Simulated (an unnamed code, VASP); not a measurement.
**Two plane-wave programs on Co**

INCAR

```
SYSTEM = Co
PREC = Accurate
ENCUT = 520
EDIFF = 1E-6
ISMEAR = 0
SIGMA = 0.15
LREAL = .FALSE.
LASPH = .TRUE.
NELM = 150
ALGO = Normal
ISIF = 2
LWAVE = .FALSE.
LCHARG = .TRUE.
ISPIN = 2
MAGMOM = 1.91 1.91
LORBIT = 11
LMAXMIX = 4
GGA = PS
LELF = .TRUE.
LVHAR = .TRUE.
NBANDS = 20
```

The input KPOINTS:

```
regular mesh
0
G
  24 24 12
  0 0 0
```

File POSCAR:

```
Co
1.0
    2.5246753469      0.0000000000      0.0000000000
   -1.2623376735      2.1864329867      0.0000000000
    0.0000000000      0.0000000000      4.1851881885
Co
2
Direct
    0.6666666667      0.3333333333      0.2598610000
    0.3333333333      0.6666666667      0.7401390000
```

Input for the unnamed code:

```yaml
crystal:
  lattice:
    - [2.5246753469, 0.0, 0.0]
    - [-1.2623376735, 2.1864329867, 0.0]
    - [0.0, 0.0, 4.1851881885]
  atoms:
    - { symbol: Co, position: [0.6666666667, 0.3333333333, 0.259861], spin: 1.91 }
    - { symbol: Co, position: [0.3333333333, 0.6666666667, 0.740139], spin: 1.91 }
basis:
  ecutwfc: 420
kpoints:
  mp_grid: { grid: [24, 24, 12] }
hamiltonian:
  xc: pbesol
scf:
  occupations: { method: gaussian, width: 0.15 }
output:
  forces: true
  stress: true
  eigenvalues: true
  populations: true
magnetization:
  spin_polarized: true
```

Change from the starting cell: strain +0.015 along x and y, +0.030 along z, atoms carried along.

Alike in both runs: task single point; functional PBEsol; k mesh 24 × 24 × 12; occupations gaussian, width 0.15 eV; collinear spin.

|  | VASP | unnamed code |
| --- | --- | --- |
| version | VASP 6.6.1 | unnamed code |
| potentials or method | VASP PAW PBE potentials, release 64 (Co) | scalar-relativistic, plane waves, PAW |
| plane-wave cutoff (eV) | 520 | 420 |
| valence electrons in the cell | 18 | 34 |

VASP gave:

| Property | Result |
| --- | --- |
| gap on the k mesh at the Fermi level (eV) | none |
| pressure (GPa) | -19.9 |
| traceless stress, the component that is largest in VASP (GPa) | -3.04 |
| rms of the force components (eV/Å) | 0.136 |
| net moment per atom (μB) | 1.66 |
| size of the moment on the site where the two differ most (μB) | 1.68 |

**Question.** Estimate the unnamed code's values.

**Answer.** gap on the k mesh at the Fermi level (eV): none; pressure (GPa): -19.5; traceless stress, the component that is largest in VASP (GPa): -3.05; rms of the force components (eV/Å): 0.142; net moment per atom (μB): 1.66; size of the moment on the site where the two differ most (μB): 1.74.

VASP's potentials were made for PBE, not for PBEsol. Site moments also hang on the region over which each program counts them. Atom by atom the forces differ by 0.006 eV/Å (rms over components). A gap of «none» marks a metal or a gap that the smearing closes. The functional is the same, so the differences come from potentials, cutoffs and numerics. VASP's potentials hold 18 valence electrons a cell and the unnamed code's 34, so a difference there can come from the potentials and not from the codes.

Run times:

|  | unnamed code | VASP |
| --- | --- | --- |
| wall time | 28 s | not given |
| run on | 1 thread | 1 core |
| processor | Intel Xeon 6975P-C (Granite Rapids) | Intel Xeon 8259CL |
| launch command | `dft run input.yaml --threads 1 --pin off --max-ram 2560MiB --backend cpu --events-out ev --progress --plain --runs-dir out` | `mpirun -np 1 vasp_std > vasp.out` |

Each run was timed once on a host shared with other jobs, which can slow it. A time includes anything else that the run computed. The unnamed code was a development build. These times show the scale of the cost.
